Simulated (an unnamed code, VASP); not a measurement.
**Bi2Te3 in VASP and in the unnamed code**

```xyz
5
Lattice="2.1272 1.2281 10.1657 -2.1272 1.2281 10.1657 0.0000 -2.4563 10.1657" Properties=species:S:1:pos:R:3 pbc="T T T"
Bi    0.0000    0.0000   12.1988
Bi    0.0000    0.0000   18.2982
Te    0.0000    0.0000    0.0000
Te    0.0000    0.0000    6.3891
Te    0.0000    0.0000   24.1079
```

Change from the starting cell: equal xx and yy strain of -3 %.

Alike in both runs: task single point; functional PBEsol; k mesh 7 × 7 × 7; occupations fermi-dirac, width 0.08 eV; no spin polarisation.

|  | VASP | unnamed code |
| --- | --- | --- |
| version | VASP 6.6.1 | unnamed code |
| potentials or method | VASP PAW PBE potentials, release 64 (Bi_d, Te), cutoff 520 eV | all-electron LAPW, scalar-relativistic |

VASP gave:

```
pressure (GPa)                                                : 2.9
traceless stress, the component that is largest in VASP (GPa) : -0.74
rms of the force components (eV/Å)                            : 0.100
```

Q: What did the unnamed code give for the same quantities?

A: Pressure (GPa): 2.9; traceless stress, the component that is largest in VASP (GPa): -0.74; rms of the force components (eV/Å): 0.091.

VASP's potentials were made for PBE, not for PBEsol. Atom by atom the forces differ by 0.009 eV/Å (rms over components). The unnamed code ran all-electron here, and VASP with PAW potentials.

Spin-orbit coupling is off throughout.

Time and hardware:

- unnamed code: 78 s of wall time on 2 threads of an Arm Neoverse V1, started by `dft run input.yaml --threads 2 --pin off --max-ram 8192MiB --backend cpu --events-out ev --progress --plain --runs-dir out`.

Each time is that of a single run on a host shared with other jobs, which can slow it. A run may also have computed things that aren't shown. The unnamed code was a development build. These times show the scale of the cost.
